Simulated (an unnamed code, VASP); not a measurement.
LiBr in VASP and in the unnamed code

```
Br Li
1.0
     0.00000    2.76887    2.76887
     2.76887    0.00000    2.76887
     2.76887    2.76887    0.00000
Br Li
1 1
Cartesian
  2.7689 2.7689 2.7689
  0.0000 0.0000 0.0000
```

Change from the starting cell: volume scaled by 1.02.

Alike in both runs: task single point; functional PBEsol; k mesh 8 × 8 × 8; occupations fermi-dirac, width 0.05 eV; no spin polarisation.

|  | VASP | unnamed code |
| --- | --- | --- |
| version | VASP 6.6.1 | unnamed code |
| potentials or method | VASP PAW PBE potentials, release 64 (Br, Li_sv), cutoff 750 eV | all-electron LAPW, scalar-relativistic |

|  | VASP | unnamed code | unnamed code less VASP |
| --- | --- | --- | --- |
| gap on the k mesh at the Fermi level (eV) | 4.68 | 4.68 | -0.003 |
| least direct gap on the mesh (eV) | 4.68 | 4.68 | -0.003 |
| pressure (GPa) | -1.7 | -1.7 | +0.01 |

VASP's potentials were made for PBE, not for PBEsol. The unnamed code ran all-electron here, and VASP with PAW potentials.

Time and hardware:

|  | VASP | unnamed code |
| --- | --- | --- |
| wall time | not given | 3.2 s |
| run on | 1 core | 1 thread |
| processor | Intel Xeon Platinum 8559C (Emerald Rapids) | Arm Neoverse V2 |
| launch command | `mpirun -np 1 vasp_std > vasp.out` | `dft run input.yaml --threads 1 --pin off --max-ram 3072MiB --backend cpu --events-out ev --progress --plain --runs-dir out` |

Each run was timed once on a host shared with other jobs, which can slow it. A run may also have computed things that aren't shown. The unnamed code was a development build. These times show the scale of the cost.
